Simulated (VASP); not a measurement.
The system is GaN.

```xyz
4
Lattice="3.3713 0.0000 0.0000 -1.6856 2.9196 0.0000 0.0000 0.0000 5.0402" Properties=species:S:1:pos:R:3 pbc="T T T"
Ga    0.0000    1.9464   -0.0354
Ga    1.6856    0.9732    2.4846
N     0.0000    1.9464    1.9255
N     1.6856    0.9732    4.4456
```

This cell differs from its parent crystal: epitaxial xy strain +5.9%.

Base run:

```yaml
Program: VASP 6.6.1
Functional: HSE06
Potentials_or_basis: VASP PAW PBE potentials, release 64 (Ga_d, N)
Cutoff: 520 eV
k_mesh: 6 × 6 × 4
Occupations: gaussian, width 0.01 eV
Spin: no spin polarisation
```

Its results: band gap on the k mesh 2.37 eV; pressure -14.0 GPa.

The run is repeated on the same cell with these changes: functional from HSE06 to r2SCAN; k mesh from 6 × 6 × 4 to 12 × 12 × 6. What comes out?

Band gap on the k mesh 1.55 eV; pressure -13.1 GPa.

Several settings changed at once.

Caveats: the PAW data sets were made with another functional, which shifts forces and pressure a little; the stress differs along the axes, from -21 to -0 GPa (at least some runs); the stress differs along the axes, from -20 to 1 GPa (at least some runs).

Wall time of the runs with 4 atoms in the input: r2SCAN single point, 13 min on one MPI rank of Intel Xeon 8259CL; HSE06 single point, 64 min on 2 MPI ranks of Intel Xeon Platinum 8488C (Sapphire Rapids). Launch command of the longer: `mpirun -np 2 vasp_std > vasp.out`. Each time covers all that its run computed. The hosts were shared, so the times are rough.
